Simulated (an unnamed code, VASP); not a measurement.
## One calculation of ScAl, two programs

INCAR

```
SYSTEM = ScAl
PREC     = Accurate       ! precision mode
ENCUT    = 520            ! plane-wave cutoff, eV
EDIFF    = 1E-8           ! SCF threshold, eV
ISMEAR   = -1             ! smearing method
SIGMA    = 0.05           ! smearing width, eV
LREAL    = .False.        ! projectors in reciprocal space
LASPH    = .True.         ! aspherical terms in the spheres
NELM     = 100            ! most SCF steps
ALGO     = Normal         ! electronic algorithm
ISIF     = 2              ! what is computed and relaxed
LWAVE    = .False.        ! write WAVECAR
LCHARG   = .False.        ! write CHGCAR
LEFG     = .True.       
NBANDS   = 14             ! bands
```

KPOINTS

```
regular mesh
0
Gamma
  10 10 10
  0 0 0
```

POSCAR

```
ScAl
1.0
    3.3021323095      0.0000000000      0.0000000000
    0.0000000000      3.3021323095      0.0000000000
    0.0000000000      0.0000000000      3.3021323095
Sc Al
1 1
Direct
    0.5000000000      0.5000000000      0.5000000000
    0.0000000000      0.0000000000      0.0000000000
```

Input for the unnamed code:

```yaml
crystal:
  lattice:
    - [3.3021323095, 0.0, 0.0]
    - [0.0, 3.3021323095, 0.0]
    - [0.0, 0.0, 3.3021323095]
  atoms:
    - { symbol: Sc, position: [0.5, 0.5, 0.5] }
    - { symbol: Al, position: [0.0, 0.0, 0.0] }
kpoints:
  mp_grid: { grid: [10, 10, 10] }
scf:
  occupations: { method: fermi_dirac, width: 0.05 }
hamiltonian:
  xc: lda
  pseudopotentials: { kind: paw }
output:
  forces: true
  stress: true
  eigenvalues: true
  efg: { contact_densities: true }
```

Change from the starting cell: volume scaled by 0.9405, PAW files.

Alike in both runs: task electric field gradients; functional LDA; k mesh 10 × 10 × 10; occupations fermi-dirac, width 0.05 eV; no spin polarisation.

```csv
,VASP,unnamed code
version,VASP 6.6.1,unnamed code
potentials or method,"VASP PAW LDA potentials, release 64 (Sc_sv, Al)","PAW with the unnamed code's default frozen-core files, scalar-relativistic"
plane-wave cutoff (eV),520,420
valence electrons in the cell,14,14
```

```csv
,VASP,unnamed code,unnamed code less VASP
pressure (GPa),0.6,0.4,-0.21
```

LDA's correlation is that of Perdew and Zunger in VASP and of Perdew and Wang (1992) in the unnamed code.
